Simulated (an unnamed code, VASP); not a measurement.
## Two plane-wave programs on Pd2PtSe6

```
Pd Pt Se
1.0
     6.57748    0.00000    0.00000
    -3.28874    5.69626    0.00000
     0.00000    0.00000    5.03194
Pd Pt Se
2 1 6
Direct
  0.66667 0.33333 0.00000
  0.33333 0.66667 0.00000
  0.00000 0.00000 0.00000
  0.00000 0.33093 0.25652
  0.66907 0.66907 0.25652
  0.33093 0.00000 0.25652
  0.33093 0.33093 0.74348
  0.00000 0.66907 0.74348
  0.66907 0.00000 0.74348
```

Alike in both runs: functional PBE; k mesh 6 × 6 × 8; occupations gaussian, width 0.1 eV; no spin polarisation.

The unnamed code relaxed the structure, and its values are those at the end. VASP's run is a single point on that final structure, the one shown.

|  | VASP | unnamed code |
| --- | --- | --- |
| version | VASP 6.6.1 | unnamed code |
| potentials or method | VASP PAW PBE potentials, release 64 (Pd, Pt, Se), cutoff 520 eV | scalar-relativistic, plane waves, PAW |
| valence electrons in the cell | 66 | 150 |

```csv
,VASP,unnamed code,unnamed code less VASP
gap on the k mesh at the Fermi level (eV),none,none,-
pressure (GPa),0.0,0.0,+0.01
rms of the force components (eV/Å),0.004,0.000,-0.0035
```

A gap of «none» marks a metal or a gap that the smearing closes. VASP's potentials hold 66 valence electrons a cell and the unnamed code's 150, so a difference there can come from the potentials and not from the codes.

Neither program's run includes spin-orbit coupling.

Cost of the runs:

- unnamed code: 240 s of wall time on 1 thread of an Intel Xeon at 2.7 GHz, started by `dft run input.yaml --threads 1 --pin off --max-ram 2560MiB --backend cpu --events-out ev --progress --plain --runs-dir out`.

Each time is that of a single run on a shared host, so it is rough. The unnamed code's time covers its whole relaxation, of 5 steps. The unnamed code was a development build. These times show the scale of the cost.
